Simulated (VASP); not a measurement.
Wanted: the native input for a VASP 6.6.1 run.

```yaml
Task: single point
Functional: LDA
Potentials_or_basis: VASP PAW LDA potentials, release 64 (Au)
Cutoff: 500 eV
k_mesh: 4 × 4 × 4
Occupations: fermi-dirac, width 0.05 eV
Spin: no spin polarisation
Dipole_correction: no
Further_INCAR_settings: ALGO = Normal; EDIFF = 1e-06; NBANDS = 12
```

The structure of Au lies in POSCAR:

```
Au
1.0
    5.4725400000      0.0000000000      0.0000000000
    0.0000000000      5.4725400000      0.0000000000
    0.0000000000      0.0000000000      5.4725400000
Au
1
Direct
    0.0000000000      0.0000000000      0.0000000000
```

This isn't the form of Au at room conditions, which is fcc.

One way to write it, as run:

INCAR

```
PREC = Accurate
ENCUT = 500
EDIFF = 1E-6
ISMEAR = -1
SIGMA = 0.05
LREAL = False
LASPH = True
NELM = 120
ALGO = Normal
ISIF = 2
LWAVE = False
LCHARG = True
GGA = CA
LELF = True
LVHAR = True
NBANDS = 12
GGA_COMPAT = False
```

KPOINTS

```
Automatic mesh
0
Gamma
  4 4 4
```

Potentials or basis: VASP PAW LDA potentials, release 64 (Au).

The run is started by

```bash
$ cat potpaw_LDA.64/Au/POTCAR > POTCAR
$ mpirun -np 1 vasp_std > vasp.out
```

It gave:

| Item | Value |
| --- | --- |
| Pressure | -0.3 GPa |
| Band gap on the k mesh | zero (an odd number of electrons rules out a gap without spin polarisation) |

Caveat: the nearest neighbours stand farther apart than a usual bond; spin-orbit coupling is left out, which moves the levels of the heavy elements.

It took 14 s on 1 thread of Intel Xeon 8481C, on a shared host, peak memory 0.19 GiB.
